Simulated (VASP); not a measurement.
# Pt (P6_3/mmc) in VASP: a series of runs

The runs below take Pt through vibrations by perturbation theory, elastic constants, with PBEsol.

Everything below comes from runs of VASP 6.6.1. Logs are shortened: lines on timing, memory, paths and dates and some standing lists are left out, and cuts for length are marked.

### 1 The cell of the first run

Symmetry: P6_3/mmc, No. 194, hexagonal system. Conventional cell: a = 2.761 Å, b = 2.761 Å, c = 4.792 Å, α = 90.00°, β = 90.00°, γ = 120.00°. Pt (site symmetry -6m2) has 12 Pt at 2.76 to 2.88 Å within 3.6 Å.

### 2 Vibrations by perturbation theory, PBEsol

INCAR

```
SYSTEM = Pt
ALGO = Fast
EDIFF = 1E-8
ENCUT = 520
GGA = PS
IBRION = 8
ISIF = 2
ISMEAR = -1
LASPH = .True.
LCHARG = .True.
LREAL = .False.
LWAVE = .False.
NBANDS = 17
NELM = 60
NSW = 1
PREC = Accurate
SIGMA = 0.05
```

KPOINTS

```
k-points
0
Gamma
  10 10 6
  0 0 0
```

POSCAR

```
Pt
1.0
    2.7606656158      0.0000000000      0.0000000000
   -1.3803328079      2.3908065546      0.0000000000
    0.0000000000      0.0000000000      4.7921340000
Pt
2
Direct
    0.3333333333      0.6666666667      0.2500000000
    0.6666666667      0.3333333333      0.7500000000
```

Potentials or basis: VASP PAW PBE potentials, release 64 (Pt).

Launch:

```console
> cat potpaw_PBE.64/Pt/POTCAR > POTCAR
> mpirun -np 1 vasp_std > vasp.out
```

OUTCAR:

```text
SYSTEM = Pt
   EDIFF = 1E-8
   ENCUT = 520
   GGA = PS
   IBRION = 8
   ISIF = 2
   ISMEAR = -1
   LASPH = .True.
   LREAL = .False.
   NELM = 60
   NSW = 1
   PREC = Accurate

 ion  position               nearest neighbor table
   1  0.333  0.667  0.250-   2 2.88   2 2.88   2 2.88   2 2.88   2 2.88   2 2.88
   2  0.667  0.333  0.750-   1 2.88   1 2.88   1 2.88   1 2.88   1 2.88   1 2.88

  LATTYP: Found a hexagonal cell.
 ALAT       =     2.7606656158
 C/A-ratio  =     1.7358618054

  Lattice vectors:

 A1 = (   2.7606656158,   0.0000000000,   0.0000000000)
 A2 = (  -1.3803328079,   2.3908065546,   0.0000000000)
 A3 = (   0.0000000000,   0.0000000000,   4.7921340000)

Analysis of symmetry for initial positions (statically):
=====================================================================
 Subroutine PRICEL returns:
 Original cell was already a primitive cell.

 Routine SETGRP: Setting up the symmetry group for a
 hexagonal supercell.

 Subroutine GETGRP returns: Found 24 space group operations
 (whereof 12 operations were pure point group operations)
 out of a pool of 24 trial point group operations.

The static configuration has the point symmetry D_3d.
 The point group associated with its full space group is D_6h.

Analysis of symmetry for dynamics (positions and initial velocities):
=====================================================================
 Subroutine PRICEL returns:
 Original cell was already a primitive cell.

 Routine SETGRP: Setting up the symmetry group for a
 hexagonal supercell.

 Subroutine GETGRP returns: Found 24 space group operations
 (whereof 12 operations were pure point group operations)
 out of a pool of 24 trial point group operations.

The dynamic configuration has the point symmetry D_3d.
 The point group associated with its full space group is D_6h.

 Subroutine INISYM returns: Found 24 space group operations
 (whereof 12 operations are pure point group operations),
 and found     1 'primitive' translations

[... 653 lines left out ...]
 POSITION                                       TOTAL-FORCE (eV/Angst)
 -----------------------------------------------------------------------------------
     -0.00000      1.59387      1.19803         0.000000      0.000000      0.000000
      1.38033      0.79694      3.59410         0.000000     -0.000000      0.000000
 -----------------------------------------------------------------------------------
    total drift:                               -0.000000      0.000000     -0.000000

  FREE ENERGIE OF THE ION-ELECTRON SYSTEM (eV)
  ---------------------------------------------------
  free  energy   TOTEN  =       -13.7490164104 eV

  energy  without entropy=      -13.7127367452  energy(sigma->0) =      -13.73087658

[... ionic steps 2 to 3 ...]

--------------------------------------- Ionic step        4  -------------------------------------------

------------------------ aborting loop because EDIFF is reached ----------------------------------------

[... ionic steps 5 to 5 ...]

--------------------------------------- Ionic step        6  -------------------------------------------

 Free energy of the ion-electron system (eV)
  ---------------------------------------------------
  ---------------------------------------------------
  free energy    TOTEN  =        -0.28260690 eV

  energy without entropy =       -0.28260690

------------------------ aborting loop because EDIFF is reached ----------------------------------------

 INTERNAL STRAIN TENSOR  FOR ION    1  DIRECTION 3   (eV/Angst):
 -----------------------------------------------------------------------------
    -0.06982  0.00000  0.00000
     0.00000 -0.06982  0.00000
     0.00000  0.00000  0.14688

 INTERNAL STRAIN TENSOR FOR ION    2 for displacements in x,y,z  (eV/Angst):
          X           Y           Z          XY          YZ          ZX
  --------------------------------------------------------------------------------
  x     0.00000     0.00000     0.00000    -0.22897     0.00000     0.00000
  y    -0.22897     0.22897     0.00000     0.00000     0.00000     0.00000
  z    -0.00000     0.00000     0.00000     0.00000     0.00000     0.00000

 SECOND DERIVATIVES (NOT SYMMETRIZED)
 ------------------------------------
               1X          1Y          1Z          2X          2Y          2Z
  1X     0.420228    0.000000    0.000000   -0.420228    0.000000    0.000000
  1Y     0.000000    0.420228    0.000000    0.000000   -0.420228    0.000000
  1Z     0.000000    0.000000   -8.534639   -0.000000    0.000000    8.534639
  2X    -0.420228    0.000000    0.000000    0.420228    0.000000    0.000000
  2Y     0.000000   -0.420228    0.000000    0.000000    0.420228    0.000000
  2Z    -0.000000    0.000000    8.534639    0.000000    0.000000   -8.534639

 Eigenvectors and eigenvalues of the dynamical matrix
 ----------------------------------------------------

   1 f  =    4.624363 THz    29.055730 2PiTHz  154.252146 cm-1    19.124820 meV
             X         Y         Z           dx          dy          dz
     -0.000000  1.593871  1.198033     0.000000    0.000000   -0.707107
      1.380333  0.796936  3.594100    -0.000000    0.000000    0.707107
[... 11 lines left out ...]
   4 f  =    0.000000 THz     0.000000 2PiTHz    0.000000 cm-1     0.000000 meV
             X         Y         Z           dx          dy          dz
     -0.000000  1.593871  1.198033    -0.000000    0.000000    0.707107
      1.380333  0.796936  3.594100     0.000000    0.000000    0.707107

   5 f/i=    1.026129 THz     6.447358 2PiTHz   34.227976 cm-1     4.243726 meV
             X         Y         Z           dx          dy          dz
     -0.000000  1.593871  1.198033     0.000000    0.707107    0.000000
      1.380333  0.796936  3.594100     0.000000   -0.707107    0.000000

   6 f/i=    1.026129 THz     6.447358 2PiTHz   34.227976 cm-1     4.243726 meV
             X         Y         Z           dx          dy          dz
     -0.000000  1.593871  1.198033     0.707107   -0.000000    0.000000
      1.380333  0.796936  3.594100    -0.707107    0.000000    0.000000

--------------------------------------------------------------------------------------------------------

 ELASTIC MODULI CONTR FROM IONIC RELAXATION (kBar)
 Direction    XX          YY          ZZ          XY          YZ          ZX
 --------------------------------------------------------------------------------
 XX          -0.0000      0.0000      0.0000      0.0000      0.0000      0.0000
 YY           0.0000     -0.0000     -0.0000     -0.0000      0.0000      0.0000
 ZZ           0.0000     -0.0000     -0.0000     -0.0000      0.0000      0.0000
 XY           0.0000     -0.0000     -0.0000     -0.0000      0.0000      0.0000
 YZ           0.0000      0.0000      0.0000      0.0000      0.0000      0.0000
 ZX           0.0000      0.0000      0.0000      0.0000      0.0000      0.0000
 --------------------------------------------------------------------------------
```

OSZICAR:

```text
N       E                     dE             d eps       ncg     rms          rms(c)
DAV:   1     0.103255298128E+03    0.10326E+03   -0.10502E+04  1904   0.113E+03
DAV:   2    -0.127449507850E+02   -0.11600E+03   -0.11008E+03  2038   0.246E+02
DAV:   3    -0.146603671589E+02   -0.19154E+01   -0.18975E+01  2435   0.315E+01
[... 48 lines left out ...]
RMM:  10    -0.282606778326E+00   -0.61415E-06   -0.14880E-06  4467   0.281E-04    0.247E-05
RMM:  11    -0.282606941069E+00   -0.16274E-06   -0.13287E-06  4463   0.221E-04    0.634E-06
RMM:  12    -0.282606911675E+00    0.29394E-07   -0.10423E-06  4448   0.197E-04    0.184E-06
RMM:  13    -0.282606892872E+00    0.18804E-07   -0.24197E-07  4546   0.191E-04    0.627E-07
RMM:  14    -0.282606898493E+00   -0.56213E-08   -0.25126E-07  3974   0.190E-04    0.182E-07
RMM:  15    -0.282606898203E+00    0.28995E-09   -0.15381E-07  3741   0.190E-04    0.576E-08
 Linear response finished
```

stdout:

```text
POSCAR found type information on POSCAR Pt
 POSCAR found :  1 types and       2 ions
 scaLAPACK will be used
 -----------------------------------------------------------------------------
|                                                                             |
|                                                                             |
|     You enforced a specific xc type in the INCAR file but a different       |
|     I HOPE YOU KNOW WHAT YOU ARE DOING!                                     |
|                                                                             |
 -----------------------------------------------------------------------------

 LDA part: xc-table for (Slater+PW92), standard interpolation
 POSCAR, INCAR and KPOINTS ok, starting setup
 FFT: planning ... GRIDC
 FFT: planning ... GRID_SOFT
 FFT: planning ... GRID
 WAVECAR not read
 entering main loop
 Linear response reoptimize wavefunctions to high precision
 Linear response DOF=           2
 Linear response progress:
 first order change of Fermi-energy  -0.11954E-04
 force on displaced ion       1 direction 1 :   0.420   0.000   0.000
 Linear response progress:
 first order change of Fermi-energy   0.18240E-03
 force on displaced ion       1 direction 3 :  -0.000  -0.000  -8.535
 Linear response finished
```

Wall time 2.1 min (1 thread of Intel Xeon 6975P-C (Granite Rapids), shared host); peak memory 0.33 GiB.

What came out:

```yaml
Highest_phonon_frequency_at_Γ: 154 cm⁻¹
Most_unstable_mode: 34i cm⁻¹
```

Phonon frequencies in cm⁻¹ (negative: imaginary):
```
              q point        frequencies
(0.000, 0.000, 0.000)  -34 -34 0 0 0 154
```

Caveat: the cell wasn't relaxed at this level first, which shifts response properties; some modes are imaginary; the PAW data sets were made with another functional, which shifts forces and pressure a little; spin-orbit coupling is left out, which moves the levels of the heavy elements.

### 3 Elastic constants, PBEsol

INCAR

```
ALGO     = Fast           # electronic algorithm
EDIFF    = 1E-8           # SCF threshold, eV
ENCUT    = 600            # plane-wave cutoff, eV
GGA      = PS             # functional
IBRION   = 6              # ionic algorithm
ISIF     = 3              # what is computed and relaxed
ISMEAR   = -1             # smearing method
LASPH    = T              # aspherical terms in the spheres
LCHARG   = F              # write CHGCAR
LREAL    = F              # projectors in reciprocal space
LWAVE    = F              # write WAVECAR
NELM     = 100            # most SCF steps
NFREE    = 2            
NSW      = 1              # ionic steps
POTIM    = 0.015          # step
PREC     = Accurate       # precision mode
SIGMA    = 0.05           # smearing width, eV
```

KPOINTS

```
k-points
0
Gamma
  10 10 6
```

POSCAR is that of step 2.

Potentials or basis: VASP PAW PBE potentials, release 64 (Pt).

Launch:

```console
> cat potpaw_PBE.64/Pt/POTCAR > POTCAR
> mpirun -np 1 vasp_std > vasp.out
```

Wall time 6.6 min (1 thread of Intel Xeon 6975P-C (Granite Rapids), shared host); peak memory 0.32 GiB.

It converged, with:

```
Voigt bulk modulus            : 223 GPa
Highest phonon frequency at Γ : 154 cm⁻¹
Most unstable mode            : 34i cm⁻¹
```

Phonon frequencies in cm⁻¹ (negative: imaginary):
| q point | frequencies |
| --- | --- |
| (0.000, 0.000, 0.000) | -34 -34 0 0 0 154 |

Elastic tensor in Voigt notation (GPa, in the Cartesian axes of the cell as first typed):
```
376 164 162   0   0   0
164 376 162   0   0   0
162 162 282   0   0   0
  0   0   0   9   0   0
  0   0   0   0   9   0
  0   0   0   0   0 106
```

Clamped-ion elastic tensor (GPa):
```
376 164 162   0   0   0
164 376 162   0   0   0
162 162 282   0   0   0
  0   0   0   9   0   0
  0   0   0   0   9   0
  0   0   0   0   0 106
```

Pressure term: the cell is under a tension of 10.9 GPa (a pressure of −10.9 GPa), the mean of the first three numbers on OUTCAR's first "in kB" line. By convention, VASP's IBRION = 6 tables give the curvature of the energy in logarithmic strain, while the moduli and stability follow from the slopes of stress against strain. In a stressed cell the two differ by the pressure in the nine constants of the upper-left block (C11, C12, …, C33). So 10.9 GPa was taken from those nine, and the others, such as C44, are unchanged. That makes C11 376 GPa in place of 387, and the Voigt bulk modulus 223 GPa in place of 234.

Caveat: the cell is under stress, which shifts elastic constants; some modes are imaginary; the PAW data sets were made with another functional, which shifts forces and pressure a little; spin-orbit coupling is left out, which moves the levels of the heavy elements.
